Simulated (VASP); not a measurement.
# BeB (Fd-3m) in VASP: single point with PBE

Aim: the single point of BeB with PBE.

Everything below comes from runs of VASP 6.6.1. Logs are shortened: lines on timing, memory, paths and dates and some standing lists are left out, and cuts for length are marked.

## Step 1: The cell of the first run

Symmetry: Fd-3m, No. 227, cubic system. Conventional cell: a = 4.806 Å, b = 4.806 Å, c = 4.806 Å, α = 90.00°, β = 90.00°, γ = 90.00°. Be (site symmetry -43m) has 4 Be at 2.08 Å and 10 B at 2.08 to 2.40 Å within 2.8 Å. B (site symmetry -43m) has 10 Be at 2.08 to 2.40 Å and 4 B at 2.08 Å within 2.8 Å.

## Step 2: Single point, PBE

Contents of INCAR:

```
ALGO = Normal ; EDIFF = 1E-6
ENCUT = 600 ; GGA = PE
GGA_COMPAT = False ; ISIF = 2
ISMEAR = 0 ; LASPH = True
LCHARG = False ; LREAL = False
LWAVE = False ; NBANDS = 13
NELM = 120 ; PREC = Accurate
SIGMA = 0.1
```

Contents of KPOINTS:

```
k-points
0
Gamma
  16 16 16
```

Contents of POSCAR:

```
BeB
1.0
    0.0000000000      2.4030180696      2.4030180696
    2.4030180696      0.0000000000      2.4030180696
    2.4030180696      2.4030180696      0.0000000000
Be B
2 2
Direct
    0.0000000000      0.0000000000      0.0000000000
    0.2500000000      0.2500000000      0.2500000000
    0.5000000000      0.5000000000      0.5000000000
    0.7500000000      0.7500000000      0.7500000000
```

Potentials or basis: VASP PAW PBE potentials, release 64 (Be, B).

Launch:

```bash
cat potpaw_PBE.64/Be/POTCAR potpaw_PBE.64/B/POTCAR > POTCAR
mpirun -np 1 vasp_std > vasp.out
```

OUTCAR:

```text
EDIFF = 1E-6
   ENCUT = 600
   GGA = PE
   ISIF = 2
   ISMEAR = 0
   LASPH = True
   LREAL = False
   NELM = 120
   PREC = Accurate

 ion  position               nearest neighbor table
   1  0.000  0.000  0.000-   4 2.08   4 2.08   4 2.08   2 2.08   4 2.08   2 2.08   2 2.08   2 2.08

   2  0.250  0.250  0.250-   1 2.08   1 2.08   1 2.08   1 2.08   3 2.08   3 2.08   3 2.08   3 2.08

   3  0.500  0.500  0.500-   2 2.08   2 2.08   2 2.08   2 2.08   4 2.08   4 2.08   4 2.08   4 2.08

   4  0.750  0.750  0.750-   3 2.08   3 2.08   3 2.08   1 2.08   3 2.08   1 2.08   1 2.08   1 2.08

  LATTYP: Found a face centered cubic cell.
 ALAT       =     4.8060361392

  Lattice vectors:

 A1 = (   0.0000000000,   2.4030180696,   2.4030180696)
 A2 = (   2.4030180696,   0.0000000000,   2.4030180696)
 A3 = (   2.4030180696,   2.4030180696,   0.0000000000)

Analysis of symmetry for initial positions (statically):
=====================================================================
 Subroutine PRICEL returns:
 Original cell was already a primitive cell.

 Routine SETGRP: Setting up the symmetry group for a
 face centered cubic supercell.

 Subroutine GETGRP returns: Found 48 space group operations
 (whereof 24 operations were pure point group operations)
 out of a pool of 48 trial point group operations.

The static configuration has the point symmetry T_d .
 The point group associated with its full space group is O_h .

Analysis of symmetry for dynamics (positions and initial velocities):
=====================================================================
 Subroutine PRICEL returns:
 Original cell was already a primitive cell.

 Routine SETGRP: Setting up the symmetry group for a
 face centered cubic supercell.

 Subroutine GETGRP returns: Found 48 space group operations
 (whereof 24 operations were pure point group operations)
 out of a pool of 48 trial point group operations.

The dynamic configuration has the point symmetry T_d .
 The point group associated with its full space group is O_h .

 Subroutine INISYM returns: Found 48 space group operations
 (whereof 24 operations are pure point group operations),
 and found     1 'primitive' translations

----------------------------------------------------------------------------------------

                                     Primitive cell

  volume of cell :      27.7524

  direct lattice vectors                    reciprocal lattice vectors
     0.000000000  2.403018070  2.403018070    -0.208071677  0.208071677  0.208071677
     2.403018070  0.000000000  2.403018070     0.208071677 -0.208071677  0.208071677
     2.403018070  2.403018070  0.000000000     0.208071677  0.208071677 -0.208071677

  length of vectors
     3.398380745  3.398380745  3.398380745     0.360390716  0.360390716  0.360390716

  position of ions in fractional coordinates (direct lattice)
     0.000000000  0.000000000  0.000000000
     0.250000000  0.250000000  0.250000000
     0.500000000  0.500000000  0.500000000
     0.750000000  0.750000000  0.750000000

  ion indices of the primitive-cell ions
   primitive index   ion index
                 1           1
                 2           2
                 3           3
                 4           4

----------------------------------------------------------------------------------------

 KPOINTS: k-points

Automatic generation of k-mesh.
 Grid dimensions read from file:
 generate k-points for:   16   16   16

 Generating k-lattice:

  Cartesian coordinates                     Fractional coordinates (reciprocal lattice)
    -0.013004480  0.013004480  0.013004480     0.062500000  0.000000000  0.000000000
     0.013004480 -0.013004480  0.013004480     0.000000000  0.062500000  0.000000000
     0.013004480  0.013004480 -0.013004480     0.000000000  0.000000000  0.062500000

  Length of vectors
     0.022524420  0.022524420  0.022524420

  Shift w.r.t. Gamma in fractional coordinates (k-lattice)
     0.000000000  0.000000000  0.000000000

 Subroutine IBZKPT returns following result:
 ===========================================

 Found    145 irreducible k-points:

 Following reciprocal coordinates:
            Coordinates               Weight
  0.000000  0.000000  0.000000      1.000000
  0.062500  0.000000  0.000000      8.000000
  0.125000  0.000000  0.000000      8.000000
  0.187500  0.000000  0.000000      8.000000
  0.250000  0.000000  0.000000      8.000000
  0.312500  0.000000  0.000000      8.000000
[... 16 lines left out ...]
 -0.125000  0.062500  0.000000     24.000000
 -0.062500  0.062500  0.000000     12.000000
 [... further k-points ...]
   k-points           NKPTS =    145   k-points in BZ     NKDIM =    145   number of bands    NBANDS=     13
   number of dos      NEDOS =    301   number of ions     NIONS =      4
   total plane-waves  NPLWV =  21952
   dimension x,y,z NGX =    28 NGY =   28 NGZ =   28
   dimension x,y,z NGXF=    56 NGYF=   56 NGZF=   56
   ions per type =               2   2
   NGX,Y,Z   is equivalent  to a cutoff of  13.70, 13.70, 13.70 a.u.
   NGXF,Y,Z  is equivalent  to a cutoff of  27.39, 27.39, 27.39 a.u.
 SYSTEM =  unknown system
   PREC   = accura    normal or accurate (medium, high low for compatibility)
   ISTART =      0    job   : 0-new  1-cont  2-samecut
   ICHARG =      2    charge: 1-file 2-atom 10-const
   ISPIN  =      1    spin polarized calculation?
   LNONCOLLINEAR =      F non collinear calculations
   LSORBIT =      F    spin-orbit coupling
   LASPH  =      T    aspherical Exc in radial PAW
   ENCUT  =  600.0 eV  44.10 Ry    6.64 a.u.   6.79  6.79  6.79*2*pi/ulx,y,z
   NELM   =    120;   NELMIN=  2; NELMDL= -5     # of ELM steps
   EDIFF  = 0.1E-05   stopping-criterion for ELM
   LREAL  =      F    real-space projection
   EDIFFG = 0.1E-04   stopping-criterion for IOM
   NSW    =      0    number of steps for IOM
   IBRION =     -1    ionic relax: 0-MD 1-quasi-New 2-CG
   NFREE  =      0    steps in history (QN), initial steepest desc. (CG)
   ISIF   =      2    stress and relaxation
   ISYM   =      2    0-nonsym 1-usesym 2-fastsym
   POTIM  = 0.5000    time-step for ionic-motion
   TEBEG  =    0.0;   TEEND  =   0.0 temperature during run
   PSTRESS=    0.0 pullay stress
   NELECT =      10.0000    total number of electrons
   NUPDOWN=      -1.0000    fix difference up-down
   EMIN   =  10.00;   EMAX   =-10.00  energy-range for DOS
   EFERMI =   0.00;   METHOD = LEGACY
   ISMEAR =     0;   SIGMA  =   0.10  broadening in eV -4-tet -1-fermi 0-gaus
   EFERMI_NEDOS =   21; number of points for ismear=-14 and -15
   IALGO  =     38    algorithm
   IMIX   =      4    mixing-type and parameters
     AMIX     =   0.40;   BMIX     =  1.00
     AMIX_MAG =   1.60;   BMIX_MAG =  1.00
  volume/ion in A,a.u.               =       6.94        46.82
  Fermi-wavevector in a.u.,A,eV,Ry     =   1.164951  2.201439 18.464626  1.357112
  Thomas-Fermi vector in A             =   2.301483
   LORBIT       =      0    0 simple, 1 ext, 2 COOP (PROOUT), +10 PAW based schemes
   GGA     = PE    functional components
   LHFCALC =     F    Hartree Fock is set to
   AEXX    =    0.0000 exact exchange contribution
   IVDW    =     0    specifies the selected vdW correction
   LEPSILON=     F    determine dielectric tensor
   LRPA    =     F    only Hartree local field effects (RPA)
 non-spin polarized calculation
 Gauss-broadening in eV      SIGMA  =   0.10
  energy-cutoff  :      600.00
  volume of cell :       27.75
 maximum number of plane-waves:       944
   NGX = 13   NGY = 13   NGZ = 13

 number of electron      10.0000000 magnetization

 Free energy of the ion-electron system (eV)
  ---------------------------------------------------
  ext. energy  EPLUGINS =         0.00000000
  ---------------------------------------------------
  free energy    TOTEN  =       -17.10353967 eV

  energy without entropy =      -17.09645723  energy(sigma->0) =      -17.09999845

 E-fermi :   8.7045     XC(G=0): -11.6861

 val. band max:        8.6933728002   @ k =  -0.4375   0.3125   0.1250
 cond. band min:       8.7081931263   @ k =   0.3750   0.2500   0.1250
 fundamental gap:      0.0148203261
 Fermi energy:         8.7045282450

 k-point     1 :       0.0000    0.0000    0.0000
  band No.  band energies     occupation
      1      -6.6646      2.00000
      2       7.3832      2.00000
      3       7.3832      2.00000
      4       7.3832      2.00000
      5       7.8987      2.00000
      6       7.8987      2.00000
      7       7.8987      2.00000
      8      11.9253      0.00000
      9      11.9253      0.00000
     10      11.9253      0.00000
     11      12.6362      0.00000
     12      15.1800      0.00000
     13      19.0254      0.00000

 k-point     2 :       0.0625    0.0000    0.0000
  band No.  band energies     occupation
      1      -6.6074      2.00000
      2       6.1580      2.00000
      3       6.9435      2.00000
      4       6.9435      2.00000
      5       8.4056      1.99998
      6       8.4056      1.99998
      7       8.8783      0.01401
      8      11.7445      0.00000
      9      11.7445      0.00000
     10      12.0601      0.00000
     11      12.8057      0.00000
     12      15.2897      0.00000
     13      19.4211      0.00000
[... 321 lines left out ...]
 k-point    23 :      -0.1250    0.0625    0.0000
  band No.  band energies     occupation
      1      -6.3029      2.00000
      2       4.1827      2.00000
      3       5.1849      2.00000
      4       7.0682      2.00000
      5       8.5273      1.98781
      6       9.5141      0.00000
      7      10.0776      0.00000
      8      10.6398      0.00000
      9      12.0069      0.00000
     10      12.7299      0.00000
     11      13.8418      0.00000
     12      15.9745      0.00000
     13      20.5322      0.00000

 k-point    24 :      -0.0625    0.0625    0.0000
  band No.  band energies     occupation
      1      -6.5121      2.00000
      2       5.5950      2.00000
      3       5.6857      2.00000
      4       7.4005      2.00000
      5       8.0814      2.00000
      6       9.2609      0.00000
      7       9.4469      0.00000
      8      11.1276      0.00000
      9      11.9149      0.00000
     10      12.3168      0.00000
     11      13.1045      0.00000
     12      15.4809      0.00000
     13      19.6378      0.00000

 [... further k-points ...]

------------------------ aborting loop because EDIFF is reached ----------------------------------------

  FORCE on cell =-STRESS in cart. coord.  units (eV):
  Direction    XX          YY          ZZ          XY          YZ          ZX
  --------------------------------------------------------------------------------------
  -------------------------------------------------------------------------------------
  Total        0.0151320      0.0151320      0.0151320     -0.0000000     -0.0000000      0.0000000
  in kB        0.8735868      0.8735868      0.8735868     -0.0000000     -0.0000000      0.0000000
  external PRESSURE =       0.8735868 kB  Pullay stress =       0.0000000 kB

 VOLUME and BASIS-vectors are now :
 -----------------------------------------------------------------------------
  energy-cutoff  :      600.00
  volume of cell :       27.75
      direct lattice vectors                 reciprocal lattice vectors
     0.000000000  2.403018070  2.403018070    -0.208071677  0.208071677  0.208071677
     2.403018070  0.000000000  2.403018070     0.208071677 -0.208071677  0.208071677
     2.403018070  2.403018070  0.000000000     0.208071677  0.208071677 -0.208071677

 POSITION                                       TOTAL-FORCE (eV/Angst)
 -----------------------------------------------------------------------------------
      0.00000      0.00000      0.00000        -0.000000      0.000000     -0.000000
      1.20151      1.20151      1.20151         0.000000      0.000000      0.000000
      2.40302      2.40302      2.40302        -0.000000     -0.000000     -0.000000
      3.60453      3.60453      3.60453         0.000000      0.000000      0.000000
 -----------------------------------------------------------------------------------
    total drift:                                0.000000      0.000000      0.000000

  FREE ENERGIE OF THE ION-ELECTRON SYSTEM (eV)
  ---------------------------------------------------
  free  energy   TOTEN  =       -17.1035396681 eV

  energy  without entropy=      -17.0964572341  energy(sigma->0) =      -17.09999845
```

Run time: 47 s. Hardware: 1 thread of Intel Xeon 8481C, shared host; peak memory 0.19 GiB.

What came out:

```
Free energy            : -17.1035 eV
Pressure               : 0.1 GPa
Band gap on the k mesh : zero (bands 5 and 6 overlap by 3.68 eV)
```
